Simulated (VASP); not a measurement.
Input of a VASP 6.6.1 run:

File INCAR:

```
ALGO = Normal
EDIFF = 1E-6
ENCUT = 600
GGA = PE
GGA_COMPAT = False
ISIF = 2
ISMEAR = 0
ISPIN = 2
LASPH = True
LCHARG = False
LMAXMIX = 4
LORBIT = 11
LREAL = False
LWAVE = False
MAGMOM = 0 1 0 0 0 0
NBANDS = 29
NELM = 200
PREC = Accurate
SIGMA = 0.1
```

Contents of KPOINTS:

```
k-points
0
Gamma
  6 6 6
```

File POSCAR:

```
BeMoC4
1.0
    0.0000000000      2.9050550665      2.9050550665
    2.9050550665      0.0000000000      2.9050550665
    2.9050550665      2.9050550665      0.0000000000
Be Mo C
1 1 4
Direct
    0.2500000000      0.2500000000      0.2500000000
    0.5000000000      0.5000000000      0.5000000000
    0.9033140800      0.2900577601      0.9033140800
    0.9033140800      0.9033140800      0.9033140800
    0.2900577601      0.9033140800      0.9033140800
    0.9033140800      0.9033140800      0.2900577601
```

Potentials or basis: VASP PAW PBE potentials, release 64 (Be, Mo_sv, C).

The run is started by

```bash
$ cat potpaw_PBE.64/Be/POTCAR potpaw_PBE.64/Mo_sv/POTCAR potpaw_PBE.64/C/POTCAR > POTCAR
$ mpirun -np 1 vasp_std > vasp.out
```

Predict the band gap on the k mesh.

zero (filled and empty bands overlap).

What does it give for the pressure?

0.4 GPa.

Predict the net moment.

0.00 μB per cell.

Forces on the atoms (eV/Å):
```
Be   0.000  0.000  0.000
Mo   0.000  0.000  0.000
C    0.055 -0.055  0.055
C   -0.055 -0.055 -0.055
C   -0.055  0.055  0.055
C    0.055  0.055 -0.055
```

The PBE single point behind this (6 atoms in its input) took 83 s of wall time on one MPI rank of Intel Xeon (Emerald Rapids). The host was shared, so the time is rough.
